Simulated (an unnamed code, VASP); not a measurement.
## C: VASP beside the unnamed code

```
C
1.0
     2.50320    0.00000    0.00000
    -1.25160    2.16783    0.00000
     0.00000    0.00000    4.16887
C
4
Cartesian
  0.0000 1.4452 0.0010
  1.2516 0.7226 2.0854
  0.0000 1.4452 1.5624
  1.2516 0.7226 3.6468
```

Alike in both runs: task single point; functional r2SCAN; k mesh 12 × 12 × 6; no spin polarisation.

|  | VASP | unnamed code |
| --- | --- | --- |
| version | VASP 6.6.1 | unnamed code |
| potentials or method | VASP PAW PBE potentials, release 64 (C_h) | plane waves, PAW |
| plane-wave cutoff (eV) | 1430 | 500 |
| occupations | gaussian, width 0.01 eV | fixed |
| valence electrons in the cell | 16 | 16 |

The unnamed code gave:

| Quantity | Value |
| --- | --- |
| gap on the k mesh at the Fermi level (eV) | 3.60 |
| pressure (GPa) | 0.0 |

**Question.** Estimate VASP's values.

**Answer.** gap on the k mesh at the Fermi level (eV): 3.59; pressure (GPa): -0.6.

VASP's potentials were made for PBE, not for r2SCAN.

How long it took:

|  | VASP | unnamed code |
| --- | --- | --- |
| wall time | not given | 3.3 s |
| run on | 1 core | 2 threads |
| processor | AMD EPYC 7R43 (Zen 3) | not recorded |
| launch command | `mpirun -np 1 vasp_std > vasp.out` | `dft run input.yaml --threads 2 --pin off --max-ram 2211MiB --backend cpu --events-out ev --progress --plain --runs-dir out` |

Each run was timed once on a shared host, so it is rough. A time includes anything else that the run computed. The unnamed code was a development build. These times show the scale of the cost.
